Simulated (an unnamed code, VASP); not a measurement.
MgCd3S4 in VASP and in the unnamed code

```
Mg Cd S
1.0
     3.84567    0.00012   -0.00003
     0.00012    3.84569   -0.00010
    -0.00011   -0.00024   10.88889
Mg Cd S
1 3 4
Direct
  0.99994 0.00000 0.00000
  0.50004 0.50006 0.24735
  0.00001 0.99998 0.50000
  0.50000 0.50002 0.75264
  0.00002 0.00001 0.24373
  0.50002 0.49997 0.50000
  0.00001 0.99999 0.75628
  0.49997 0.49997 0.00000
```

Change from the starting cell: cell x1, atoms moved at random (sigma 0.1 Å) and cell strained at random (1.5 %), then relaxed without symmetry.

Alike in both runs: functional PBE; k mesh 6 × 6 × 2; occupations gaussian, width 0.2 eV; no spin polarisation.

The unnamed code relaxed the structure, and its values are those at the end. VASP's run is a single point on that final structure, the one shown.

|  | VASP | unnamed code |
| --- | --- | --- |
| version | VASP 6.6.1 | unnamed code |
| potentials or method | VASP PAW PBE potentials, release 64 (Mg, Cd, S) | scalar-relativistic, plane waves, PAW |
| plane-wave cutoff (eV) | 520 | 420 |
| valence electrons in the cell | 62 | 94 |

The unnamed code gave:

```
gap on the k mesh at the Fermi level (eV) : 0.25
least direct gap on the mesh (eV)         : 1.16
pressure (GPa)                            : 0.0
rms of the force components (eV/Å)        : 0.001
```

Problem. What did VASP give for the same quantities?

Solution. gap on the k mesh at the Fermi level (eV): 0.25; least direct gap on the mesh (eV): 1.14; pressure (GPa): 0.2; rms of the force components (eV/Å): 0.007.

VASP's potentials hold 62 valence electrons a cell and the unnamed code's 94, so a difference there can come from the potentials and not from the codes.

Time and hardware:

|  | VASP | unnamed code |
| --- | --- | --- |
| wall time | not given | 6.4 min |
| run on | 1 core | 1 thread |
| processor | Intel Xeon 6975P-C (Granite Rapids) | AMD EPYC (Zen 3) |
| launch command | `mpirun -np 1 vasp_std > vasp.out` | `dft run input.yaml --threads 1 --pin off --max-ram 2560MiB --backend cpu --events-out ev --progress --plain --runs-dir out` |

Each time is that of a single run on a shared host, so it is rough. The unnamed code's time covers its whole relaxation, of 7 steps. The unnamed code was a development build. These times show the scale of the cost.
